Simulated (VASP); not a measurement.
# Pb (Fm-3m) in VASP: single point with PBE

Aim: the single point of Pb with PBE.

All numbers are computed with VASP 6.6.1; they aren't measurements. Logs are shortened: lines on timing, memory, paths and dates and some standing lists are left out, and cuts for length are marked.

**1. The cell of the first run**

It takes space group Fm-3m (No. 225, cubic). The conventional cell has a = 5.042 Å, b = 5.042 Å, c = 5.042 Å, α = 90.00°, β = 90.00°, γ = 90.00°. Within 4.7 Å of Pb (site symmetry m-3m) lie 12 Pb at 3.57 Å.

**2. Single point, PBE**

File INCAR:

```
PREC = Accurate
ENCUT = 500
EDIFF = 1E-6
ISMEAR = 0
SIGMA = 0.1
LREAL = F
LASPH = T
NELM = 120
ALGO = Normal
ISIF = 2
LWAVE = F
LCHARG = F
GGA = PE
NBANDS = 13
GGA_COMPAT = F
```

File KPOINTS:

```
Automatic mesh
0
Gamma
  14 14 14
```

File POSCAR:

```
Pb
1.0
    0.0000000000      2.5209326174      2.5209326174
    2.5209326174      0.0000000000      2.5209326174
    2.5209326174      2.5209326174      0.0000000000
Pb
1
Direct
    0.0000000000      0.0000000000      0.0000000000
```

Potentials or basis: VASP PAW PBE potentials, release 64 (Pb_d).

Command:

```sh
cat potpaw_PBE.64/Pb_d/POTCAR > POTCAR
mpirun -np 1 vasp_std > vasp.out
```

OUTCAR:

```text
PREC = Accurate
   ENCUT = 500
   EDIFF = 1E-6
   ISMEAR = 0
   LREAL = F
   LASPH = T
   NELM = 120
   ISIF = 2
   GGA = PE

 ion  position               nearest neighbor table
   1  0.000  0.000  0.000-

  LATTYP: Found a face centered cubic cell.
 ALAT       =     5.0418652348

  Lattice vectors:

 A1 = (   0.0000000000,   2.5209326174,   2.5209326174)
 A2 = (   2.5209326174,   0.0000000000,   2.5209326174)
 A3 = (   2.5209326174,   2.5209326174,   0.0000000000)

Analysis of symmetry for initial positions (statically):
=====================================================================
 Subroutine PRICEL returns:
 Original cell was already a primitive cell.

 Routine SETGRP: Setting up the symmetry group for a
 face centered cubic supercell.

 Subroutine GETGRP returns: Found 48 space group operations
 (whereof 48 operations were pure point group operations)
 out of a pool of 48 trial point group operations.

The static configuration has the point symmetry O_h .

Analysis of symmetry for dynamics (positions and initial velocities):
=====================================================================
 Subroutine PRICEL returns:
 Original cell was already a primitive cell.

 Routine SETGRP: Setting up the symmetry group for a
 face centered cubic supercell.

 Subroutine GETGRP returns: Found 48 space group operations
 (whereof 48 operations were pure point group operations)
 out of a pool of 48 trial point group operations.

The dynamic configuration has the point symmetry O_h .

 Subroutine INISYM returns: Found 48 space group operations
 (whereof 48 operations are pure point group operations),
 and found     1 'primitive' translations

----------------------------------------------------------------------------------------

                                     Primitive cell

  volume of cell :      32.0416

  direct lattice vectors                    reciprocal lattice vectors
     0.000000000  2.520932617  2.520932617    -0.198339296  0.198339296  0.198339296
     2.520932617  0.000000000  2.520932617     0.198339296 -0.198339296  0.198339296
     2.520932617  2.520932617  0.000000000     0.198339296  0.198339296 -0.198339296

  length of vectors
     3.565137097  3.565137097  3.565137097     0.343533737  0.343533737  0.343533737

  position of ions in fractional coordinates (direct lattice)
     0.000000000  0.000000000  0.000000000

  ion indices of the primitive-cell ions
   primitive index   ion index
                 1           1

[... 81 lines left out ...]
   PSTRESS=    0.0 pullay stress
   NELECT =      14.0000    total number of electrons
   NUPDOWN=      -1.0000    fix difference up-down
   EMIN   =  10.00;   EMAX   =-10.00  energy-range for DOS
   EFERMI =   0.00;   METHOD = LEGACY
   ISMEAR =     0;   SIGMA  =   0.10  broadening in eV -4-tet -1-fermi 0-gaus
   EFERMI_NEDOS =   21; number of points for ismear=-14 and -15
   IALGO  =     38    algorithm
   IMIX   =      4    mixing-type and parameters
     AMIX     =   0.40;   BMIX     =  1.00
     AMIX_MAG =   1.60;   BMIX_MAG =  1.00
  volume/ion in A,a.u.               =      32.04       216.23
  Fermi-wavevector in a.u.,A,eV,Ry     =   1.242261  2.347533 20.996688  1.543213
  Thomas-Fermi vector in A             =   2.376623
   LORBIT       =      0    0 simple, 1 ext, 2 COOP (PROOUT), +10 PAW based schemes
   GGA     = PE    functional components
   LHFCALC =     F    Hartree Fock is set to
   AEXX    =    0.0000 exact exchange contribution
   IVDW    =     0    specifies the selected vdW correction
   LEPSILON=     F    determine dielectric tensor
   LRPA    =     F    only Hartree local field effects (RPA)
 non-spin polarized calculation
 Gauss-broadening in eV      SIGMA  =   0.10
  energy-cutoff  :      500.00
  volume of cell :       32.04
 maximum number of plane-waves:       869
 NGX is ok and might be reduce to    28

 number of electron      14.0000003 magnetization

 Free energy of the ion-electron system (eV)
  ---------------------------------------------------
  ext. energy  EPLUGINS =         0.00000000
  ---------------------------------------------------
  free energy    TOTEN  =        -3.56891101 eV

  energy without entropy =       -3.56663060  energy(sigma->0) =       -3.56777081

 E-fermi :   6.6861     XC(G=0):  -9.9229

 val. band max:        6.6787231799   @ k =   0.3571   0.2857   0.0000
 cond. band min:       6.7347226038   @ k =  -0.2857   0.2857   0.0714
 fundamental gap:      0.0559994238
 Fermi energy:         6.6860986878

 k-point     1 :       0.0000    0.0000    0.0000
  band No.  band energies     occupation
      1     -10.3566      2.00000
      2     -10.3566      2.00000
      3     -10.3566      2.00000
      4     -10.2387      2.00000
      5     -10.2387      2.00000
      6      -4.7125      2.00000
      7      13.6691      0.00000
      8      13.6691      0.00000
      9      13.6691      0.00000
     10      16.4031      0.00000
     11      17.3224      0.00000
     12      18.7676      0.00000
     13      18.7676      0.00000
[... 354 lines left out ...]
  band No.  band energies     occupation
      1     -10.3897      2.00000
      2     -10.3068      2.00000
      3     -10.2834      2.00000
      4     -10.2470      2.00000
      5     -10.1794      2.00000
      6      -3.3693      2.00000
      7       7.7942      0.00000
      8      11.1759      0.00000
      9      11.3589      0.00000
     10      14.9668      0.00000
     11      16.4635      0.00000
     12      19.8683      0.00000
     13      20.7700      0.00000

 [... further k-points ...]

------------------------ aborting loop because EDIFF is reached ----------------------------------------

  FORCE on cell =-STRESS in cart. coord.  units (eV):
  Direction    XX          YY          ZZ          XY          YZ          ZX
  --------------------------------------------------------------------------------------
  -------------------------------------------------------------------------------------
  Total       -0.0129958     -0.0129958     -0.0129958      0.0000000     -0.0000000     -0.0000000
  in kB       -0.6498296     -0.6498296     -0.6498296      0.0000000     -0.0000000     -0.0000000
  external PRESSURE =      -0.6498296 kB  Pullay stress =       0.0000000 kB

 VOLUME and BASIS-vectors are now :
 -----------------------------------------------------------------------------
  energy-cutoff  :      500.00
  volume of cell :       32.04
      direct lattice vectors                 reciprocal lattice vectors
     0.000000000  2.520932617  2.520932617    -0.198339296  0.198339296  0.198339296
     2.520932617  0.000000000  2.520932617     0.198339296 -0.198339296  0.198339296
     2.520932617  2.520932617  0.000000000     0.198339296  0.198339296 -0.198339296

 POSITION                                       TOTAL-FORCE (eV/Angst)
 -----------------------------------------------------------------------------------
      0.00000      0.00000      0.00000         0.000000      0.000000      0.000000
 -----------------------------------------------------------------------------------
    total drift:                               -0.000000     -0.000000     -0.000000

  FREE ENERGIE OF THE ION-ELECTRON SYSTEM (eV)
  ---------------------------------------------------
  free  energy   TOTEN  =        -3.5689110084 eV

  energy  without entropy=       -3.5666306030  energy(sigma->0) =       -3.56777081
```

OSZICAR:

```text
N       E                     dE             d eps       ncg     rms          rms(c)
DAV:   1     0.105748764757E+03    0.10575E+03   -0.69600E+03  2742   0.119E+03
DAV:   2     0.154187819653E+01   -0.10421E+03   -0.10105E+03  2794   0.301E+02
DAV:   3    -0.345536890370E+01   -0.49972E+01   -0.49770E+01  3435   0.729E+01
DAV:   4    -0.357297784779E+01   -0.11761E+00   -0.11758E+00  3268   0.120E+01
DAV:   5    -0.357852078525E+01   -0.55429E-02   -0.55427E-02  3875   0.243E+00    0.478E-01
DAV:   6    -0.357058665310E+01    0.79341E-02   -0.11966E-02  3451   0.187E+00    0.244E-01
DAV:   7    -0.356890731759E+01    0.16793E-02   -0.53489E-03  3534   0.116E+00    0.892E-02
DAV:   8    -0.356891352770E+01   -0.62101E-05   -0.41715E-04  3460   0.326E-01    0.104E-02
DAV:   9    -0.356891147474E+01    0.20530E-05   -0.11660E-05  3625   0.579E-02    0.472E-03
DAV:  10    -0.356891100840E+01    0.46634E-06   -0.12827E-06  3013   0.123E-02
   1 F= -.35689110E+01 E0= -.35677708E+01  d E =-.228041E-02
```

stdout:

```text
POSCAR found type information on POSCAR Pb
 POSCAR found :  1 types and       1 ions
 scaLAPACK will be used
 LDA part: xc-table for (Slater+PW92), standard interpolation
 POSCAR, INCAR and KPOINTS ok, starting setup
 FFT: planning ... GRIDC
 FFT: planning ... GRID_SOFT
 FFT: planning ... GRID
 WAVECAR not read
 entering main loop
```

It took 54 s on 1 thread of Intel Xeon 8259CL, shared host; peak memory 0.18 GiB.

What came out:

| Item | Value |
| --- | --- |
| Free energy | -3.5689 eV |
| Pressure | -0.1 GPa |
| Band gap on the k mesh | zero (bands 7 and 8 overlap by 8.44 eV) |

Levels at points of the mesh, in eV from the Fermi level:
| k point | band 4 | band 5 | band 6 | band 7 | band 8 | band 9 | band 10 | band 11 |
| --- | --- | --- | --- | --- | --- | --- | --- | --- |
| (0.00, 0.00, 0.00) | -16.92 | -16.92 | -11.40 | 6.98 | 6.98 | 6.98 | 9.72 | 10.64 |
| (0.50, 0.00, 0.00) | -16.81 | -16.81 | -8.09 | -3.94 | 5.27 | 5.27 | 8.98 | 9.19 |
| (0.50, 0.50, 0.00) | -16.78 | -16.78 | -6.80 | -3.06 | 1.98 | 1.98 | 5.22 | 6.47 |

Caveat: spin-orbit coupling is left out, which moves the levels of the heavy elements.

The gap in the log of VASP goes by the Fermi energy; the results here count the filled bands.